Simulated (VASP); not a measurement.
Y:

```
Y
1.0
    -1.79046    1.79046    2.72392
     1.79046   -1.79046    2.72392
     1.79046    1.79046   -2.72392
Y
1
Direct
  0.00000 0.00000 0.00000
```

```yaml
Program: VASP 6.6.1
Task: relaxation of cell and atoms
Functional: PBEsol
Potentials_or_basis: VASP PAW PBE potentials, release 64 (Y_sv)
Cutoff: 500 eV
k_mesh: 6 × 6 × 6
Occupations: gaussian, width 0.1 eV
Spin: no spin polarisation
```

At the start: pressure -4.2 GPa; volume 34.93 Å³/atom.

Q: Where does the relaxation end?

A: Over 5 steps the energy falls by 72.8 meV/atom and the volume is 30.63 Å³/atom (-12.3 %); space group I4/mmm (No. 139, to 0.1 Å) before, Fm-3m (No. 225, to 0.1 Å).

Step by step:
| step | energy change (eV) | largest force (eV/Å) | pressure (GPa) | volume (Å³) |
| --- | --- | --- | --- | --- |
| 1 | 0.0000 | 0.0000 | -4.25 | 34.93 |
| 2 | -0.0670 | 0.0000 | 0.35 | 30.45 |
| 3 | -0.0670 | 0.0000 | 0.22 | 30.55 |
| 4 | -0.0706 | 0.0000 | 0.12 | 30.58 |
| 5 | -0.0728 | 0.0000 | 0.03 | 30.63 |

Final structure:
```yaml
crystal:
  lattice:
    - [-1.75374, 1.75374, 2.48964]
    - [1.75374, -1.75374, 2.48964]
    - [1.75374, 1.75374, -2.48964]
  atoms:
    - { symbol: Y, position: [0.00000, 0.00000, 0.00000] }
```

Caveat: the PAW data sets were made with another functional, which shifts forces and pressure a little.

Time and hardware: the PBEsol cell relaxation behind this took 65 s on one MPI rank of Intel Xeon 8481C. Command: `mpirun -np 1 vasp_std > vasp.out`. The host was shared, so the time is rough.
